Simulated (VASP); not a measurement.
# La (P6_3/mmc) in VASP: a series of runs

The runs below take La through single point, relaxation of cell and atoms, with PBEsol.

All numbers are computed with VASP 6.6.1; they aren't measurements. Logs are shortened: lines on timing, memory, paths and dates and some standing lists are left out, and cuts for length are marked.

## (1) The cell of the first run

Symmetry: P6_3/mmc, No. 194, hexagonal system. Conventional cell: a = 3.657 Å, b = 3.657 Å, c = 11.721 Å, α = 90.00°, β = 90.00°, γ = 120.00°. La (site symmetry -3m) has 12 La at 3.61 to 3.66 Å within 4.7 Å. La (site symmetry -6m2) has 12 La at 3.61 to 3.66 Å within 4.7 Å.

## (2) Single point, PBEsol

Contents of INCAR:

```
ALGO = Normal
EDIFF = 1E-6
ENCUT = 520
GGA = PS
ISIF = 2
ISMEAR = -1
LASPH = True
LCHARG = True
LELF = True
LREAL = False
LVHAR = True
LWAVE = False
NBANDS = 30
NELM = 60
PREC = Accurate
SIGMA = 0.02
```

Contents of KPOINTS:

```
k-points
0
Gamma
  8 8 2
```

Contents of POSCAR:

```
La
1.0
    3.6567779550      0.0000000000      0.0000000000
   -1.8283889775      3.1668626050      0.0000000000
    0.0000000000      0.0000000000     11.7210573877
La
4
Direct
    0.0000000000      0.0000000000      0.0000000000
    0.0000000000      0.0000000000      0.5000000000
    0.3333333333      0.6666666667      0.7500000000
    0.6666666667      0.3333333333      0.2500000000
```

Potentials or basis: VASP PAW PBE potentials, release 64 (La).

Command:

```console
$ cat potpaw_PBE.64/La/POTCAR > POTCAR
$ mpirun -np 1 vasp_std > vasp.out
```

OUTCAR:

```text
EDIFF = 1E-6
   ENCUT = 520
   GGA = PS
   ISIF = 2
   ISMEAR = -1
   LASPH = True
   LREAL = False
   NELM = 60
   PREC = Accurate

 ion  position               nearest neighbor table
   1  0.000  0.000  0.000-   3 3.61   4 3.61   3 3.61   4 3.61   4 3.61   3 3.61
   2  0.000  0.000  0.500-   3 3.61   4 3.61   3 3.61   4 3.61   4 3.61   3 3.61
   3  0.333  0.667  0.750-   1 3.61   2 3.61   1 3.61   2 3.61   1 3.61   2 3.61
   4  0.667  0.333  0.250-   1 3.61   2 3.61   1 3.61   2 3.61   1 3.61   2 3.61

  LATTYP: Found a hexagonal cell.
 ALAT       =     3.6567779550
 C/A-ratio  =     3.2052964473

  Lattice vectors:

 A1 = (   3.6567779550,   0.0000000000,   0.0000000000)
 A2 = (  -1.8283889775,   3.1668626050,   0.0000000000)
 A3 = (   0.0000000000,   0.0000000000,  11.7210573877)

Analysis of symmetry for initial positions (statically):
=====================================================================
 Subroutine PRICEL returns:
 Original cell was already a primitive cell.

 Routine SETGRP: Setting up the symmetry group for a
 hexagonal supercell.

 Subroutine GETGRP returns: Found 24 space group operations
 (whereof 12 operations were pure point group operations)
 out of a pool of 24 trial point group operations.

The static configuration has the point symmetry D_3d.
 The point group associated with its full space group is D_6h.

Analysis of symmetry for dynamics (positions and initial velocities):
=====================================================================
 Subroutine PRICEL returns:
 Original cell was already a primitive cell.

 Routine SETGRP: Setting up the symmetry group for a
 hexagonal supercell.

 Subroutine GETGRP returns: Found 24 space group operations
 (whereof 12 operations were pure point group operations)
 out of a pool of 24 trial point group operations.

The dynamic configuration has the point symmetry D_3d.
 The point group associated with its full space group is D_6h.

 Subroutine INISYM returns: Found 24 space group operations
 (whereof 12 operations are pure point group operations),
 and found     1 'primitive' translations

----------------------------------------------------------------------------------------

                                     Primitive cell

  volume of cell :     135.7359

  direct lattice vectors                    reciprocal lattice vectors
     3.656777955  0.000000000  0.000000000     0.273464786  0.157884968  0.000000000
    -1.828388977  3.166862605  0.000000000     0.000000000  0.315769935  0.000000000
     0.000000000  0.000000000 11.721057388     0.000000000  0.000000000  0.085316535

  length of vectors
     3.656777955  3.656777955 11.721057388     0.315769935  0.315769935  0.085316535

  position of ions in fractional coordinates (direct lattice)
     0.000000000  0.000000000  0.000000000
     0.000000000  0.000000000  0.500000000
     0.333333333  0.666666667  0.750000000
     0.666666667  0.333333333  0.250000000

  ion indices of the primitive-cell ions
   primitive index   ion index
                 1           1
                 2           2
                 3           3
                 4           4

----------------------------------------------------------------------------------------

 KPOINTS: k-points

Automatic generation of k-mesh.
 Grid dimensions read from file:
 generate k-points for:    8    8    2

 Generating k-lattice:

  Cartesian coordinates                     Fractional coordinates (reciprocal lattice)
     0.034183098  0.019735621  0.000000000     0.125000000 -0.000000000  0.000000000
     0.000000000  0.039471242  0.000000000     0.000000000  0.125000000  0.000000000
     0.000000000  0.000000000  0.042658267     0.000000000  0.000000000  0.500000000

  Length of vectors
     0.039471242  0.039471242  0.042658267

  Shift w.r.t. Gamma in fractional coordinates (k-lattice)
     0.000000000  0.000000000  0.000000000

 Subroutine IBZKPT returns following result:
 ===========================================

 Found     20 irreducible k-points:

 Following reciprocal coordinates:
            Coordinates               Weight
  0.000000  0.000000  0.000000      1.000000
  0.125000  0.000000  0.000000      6.000000
  0.250000  0.000000  0.000000      6.000000
  0.375000  0.000000  0.000000      6.000000
  0.500000  0.000000  0.000000      3.000000
  0.125000  0.125000  0.000000      6.000000
[... 12 lines left out ...]
  0.250000  0.250000  0.500000      6.000000
  0.375000  0.250000  0.500000      6.000000
   k-points           NKPTS =     20   k-points in BZ     NKDIM =     20   number of bands    NBANDS=     30
   number of dos      NEDOS =    301   number of ions     NIONS =      4
   total plane-waves  NPLWV =  70560
   dimension x,y,z NGX =    28 NGY =   28 NGZ =   90
   dimension x,y,z NGXF=    56 NGYF=   56 NGZF=  180
   ions per type =               4
   NGX,Y,Z   is equivalent  to a cutoff of  12.73, 12.73, 12.77 a.u.
   NGXF,Y,Z  is equivalent  to a cutoff of  25.46, 25.46, 25.53 a.u.
 SYSTEM =  unknown system
   PREC   = accura    normal or accurate (medium, high low for compatibility)
   ISTART =      0    job   : 0-new  1-cont  2-samecut
   ICHARG =      2    charge: 1-file 2-atom 10-const
   ISPIN  =      1    spin polarized calculation?
   LNONCOLLINEAR =      F non collinear calculations
   LSORBIT =      F    spin-orbit coupling
   LASPH  =      T    aspherical Exc in radial PAW
   ENCUT  =  520.0 eV  38.22 Ry    6.18 a.u.   6.80  6.80 21.79*2*pi/ulx,y,z
   NELM   =     60;   NELMIN=  2; NELMDL= -5     # of ELM steps
   EDIFF  = 0.1E-05   stopping-criterion for ELM
   LREAL  =      F    real-space projection
   EDIFFG = 0.1E-04   stopping-criterion for IOM
   NSW    =      0    number of steps for IOM
   IBRION =     -1    ionic relax: 0-MD 1-quasi-New 2-CG
   NFREE  =      0    steps in history (QN), initial steepest desc. (CG)
   ISIF   =      2    stress and relaxation
   ISYM   =      2    0-nonsym 1-usesym 2-fastsym
   POTIM  = 0.5000    time-step for ionic-motion
   TEBEG  =    0.0;   TEEND  =   0.0 temperature during run
   PSTRESS=    0.0 pullay stress
   NELECT =      44.0000    total number of electrons
   NUPDOWN=      -1.0000    fix difference up-down
   EMIN   =  10.00;   EMAX   =-10.00  energy-range for DOS
   EFERMI =   0.00;   METHOD = LEGACY
   ISMEAR =    -1;   SIGMA  =   0.02  broadening in eV -4-tet -1-fermi 0-gaus
   EFERMI_NEDOS =   21; number of points for ismear=-14 and -15
   IALGO  =     38    algorithm
   IMIX   =      4    mixing-type and parameters
     AMIX     =   0.40;   BMIX     =  1.00
     AMIX_MAG =   1.60;   BMIX_MAG =  1.00
  volume/ion in A,a.u.               =      33.93       229.00
  Fermi-wavevector in a.u.,A,eV,Ry     =   1.124590  2.125167 17.207322  1.264702
  Thomas-Fermi vector in A             =   2.261263
   LORBIT       =      0    0 simple, 1 ext, 2 COOP (PROOUT), +10 PAW based schemes
   GGA     = PS    functional components
   LHFCALC =     F    Hartree Fock is set to
   AEXX    =    0.0000 exact exchange contribution
   IVDW    =     0    specifies the selected vdW correction
   LEPSILON=     F    determine dielectric tensor
   LRPA    =     F    only Hartree local field effects (RPA)
 non-spin polarized calculation
  energy-cutoff  :      520.00
  volume of cell :      135.74
 maximum number of plane-waves:      3672
 NGX is ok and might be reduce to    28

 number of electron      44.0000001 magnetization

 Free energy of the ion-electron system (eV)
  ---------------------------------------------------
  ext. energy  EPLUGINS =         0.00000000
  ---------------------------------------------------
  free energy    TOTEN  =       -21.40836210 eV

  energy without entropy =      -21.40096762  energy(sigma->0) =      -21.40466486

 E-fermi :   8.6491     XC(G=0): -10.0596

 val. band max:        8.6302994698   @ k =   0.2500   0.2500   0.5000
 cond. band min:       8.6695989162   @ k =   0.1250   0.1250   0.0000
 fundamental gap:      0.0392994464
 Fermi energy:         8.6491176373

 k-point     1 :       0.0000    0.0000    0.0000
  band No.  band energies     occupation
      1     -24.1243      2.00000
      2     -23.9799      2.00000
      3     -23.9755      2.00000
      4     -23.8240      2.00000
      5      -8.6904      2.00000
      6      -7.8276      2.00000
[... 22 lines left out ...]
     29      10.1269      0.00000
     30      10.1963      0.00000

 k-point     2 :       0.1250    0.0000    0.0000
  band No.  band energies     occupation
      1     -24.0900      2.00000
      2     -23.9547      2.00000
      3     -23.9502      2.00000
      4     -23.8088      2.00000
      5      -8.6083      2.00000
      6      -7.8625      2.00000
[... 22 lines left out ...]
     29      10.2648      0.00000
     30      10.3709      0.00000

 k-point     3 :       0.2500    0.0000    0.0000
  band No.  band energies     occupation
      1     -24.0021      2.00000
      2     -23.8929      2.00000
      3     -23.8884      2.00000
      4     -23.7755      2.00000
      5      -8.3918      2.00000
      6      -8.0918      2.00000
[... 22 lines left out ...]
     29      10.1056      0.00000
     30      10.4632      0.00000

 k-point     4 :       0.3750    0.0000    0.0000
  band No.  band energies     occupation
      1     -23.9015      2.00000
      2     -23.8300      2.00000
      3     -23.8252      2.00000
      4     -23.7524      2.00000
      5      -8.4605      2.00000
      6      -8.4413      2.00000
[... 484 lines left out ...]
     29      10.4081      0.00000
     30      10.4089      0.00000

 k-point    19 :       0.2500    0.2500    0.5000
  band No.  band energies     occupation
      1     -23.8373      2.00000
      2     -23.8373      2.00000
      3     -23.7651      2.00000
      4     -23.7651      2.00000
      5      -8.2879      2.00000
      6      -8.2879      2.00000
[... 22 lines left out ...]
     29      10.1391      0.00000
     30      10.1394      0.00000

 k-point    20 :       0.3750    0.2500    0.5000
  band No.  band energies     occupation
      1     -23.7974      2.00000
      2     -23.7974      2.00000
      3     -23.7677      2.00000
      4     -23.7677      2.00000
      5      -8.3325      2.00000
      6      -8.3325      2.00000
[... 22 lines left out ...]
     29      10.3756      0.00000
     30      10.4002      0.00000

------------------------ aborting loop because EDIFF is reached ----------------------------------------

  FORCE on cell =-STRESS in cart. coord.  units (eV):
  Direction    XX          YY          ZZ          XY          YZ          ZX
  --------------------------------------------------------------------------------------
  -------------------------------------------------------------------------------------
  Total        0.0727228      0.0727228      0.0488146      0.0000000      0.0000000      0.0000000
  in kB        0.8583942      0.8583942      0.5761896      0.0000000      0.0000000      0.0000000
  external PRESSURE =       0.7643260 kB  Pullay stress =       0.0000000 kB

 VOLUME and BASIS-vectors are now :
 -----------------------------------------------------------------------------
  energy-cutoff  :      520.00
  volume of cell :      135.74
      direct lattice vectors                 reciprocal lattice vectors
     3.656777955  0.000000000  0.000000000     0.273464786  0.157884968  0.000000000
    -1.828388977  3.166862605  0.000000000     0.000000000  0.315769935  0.000000000
     0.000000000  0.000000000 11.721057388     0.000000000  0.000000000  0.085316535

 POSITION                                       TOTAL-FORCE (eV/Angst)
 -----------------------------------------------------------------------------------
      0.00000      0.00000      0.00000         0.000000      0.000000      0.000000
      0.00000      0.00000      5.86053         0.000000      0.000000      0.000000
     -0.00000      2.11124      8.79079         0.000000      0.000000      0.000000
      1.82839      1.05562      2.93026        -0.000000     -0.000000      0.000000
 -----------------------------------------------------------------------------------
    total drift:                               -0.000000      0.000000      0.000000

  FREE ENERGIE OF THE ION-ELECTRON SYSTEM (eV)
  ---------------------------------------------------
  free  energy   TOTEN  =       -21.4083620983 eV

  energy  without entropy=      -21.4009676211  energy(sigma->0) =      -21.40466486
```

Run time: 71 s. Hardware: 1 thread of AMD EPYC 9R45 (Zen 5), shared host; peak memory 0.24 GiB.

What came out:

```yaml
Free_energy: -21.4084 eV
Pressure: 0.1 GPa
Band_gap_on_the_k_mesh: zero (bands 22 and 23 overlap by 1.00 eV)
```

Caveat: the PAW data sets were made with another functional, which shifts forces and pressure a little; spin-orbit coupling is left out, which moves the levels of the heavy elements.

[end of part 1 of 2]

The gap in the log of VASP goes by the Fermi energy; the results here count the filled bands.